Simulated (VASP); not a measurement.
Set up this calculation in VASP 6.6.1, as the native input.

- Task: single point
- Functional: PBE
- Potentials or basis: VASP PAW PBE potentials, release 64 (Zr_sv, C)
- Cutoff: 600 eV
- k mesh: 6 × 6 × 4
- Occupations: gaussian, width 0.1 eV
- Spin: no spin polarisation
- Dipole correction: no
- Further INCAR settings: ALGO = Normal; EDIFF = 1e-06; NBANDS = 24

The structure of ZrC lies in POSCAR:

```
ZrC
1.0
    3.3616351433      0.0000000000      0.0000000000
   -1.6808175717      2.9112614324      0.0000000000
    0.0000000000      0.0000000000      5.3294896503
Zr C
2 2
Direct
    0.3333333333      0.6666666667      0.2500000000
    0.6666666667      0.3333333333      0.7500000000
    0.0000000000      0.0000000000      0.0000000000
    0.0000000000      0.0000000000      0.5000000000
```

The cell was generated, and may not be a known phase.

The input as run:

INCAR

```
SYSTEM = ZrC
  ALGO = Normal
  EDIFF = 1E-6
  ENCUT = 600
  GGA = PE
  GGA_COMPAT = .False.
  ISIF = 2
  ISMEAR = 0
  LASPH = .True.
  LCHARG = .True.
  LELF = .True.
  LREAL = .False.
  LVHAR = .True.
  LWAVE = .False.
  NBANDS = 24
  NELM = 120
  PREC = Accurate
  SIGMA = 0.1
```

KPOINTS

```
k-points
0
Gamma
  6 6 4
  0 0 0
```

Potentials or basis: VASP PAW PBE potentials, release 64 (Zr_sv, C).

The run is started by

```console
$ cat potpaw_PBE.64/Zr_sv/POTCAR potpaw_PBE.64/C/POTCAR > POTCAR
$ mpirun -np 1 vasp_std > vasp.out
```

Results of the run:

```yaml
Pressure: 0.2 GPa
Band_gap_on_the_k_mesh: zero (bands 16 and 17 overlap by 1.20 eV)
```

Wall time 25 s on 1 thread of Intel Xeon 8481C, on a shared host, peak memory 0.19 GiB.
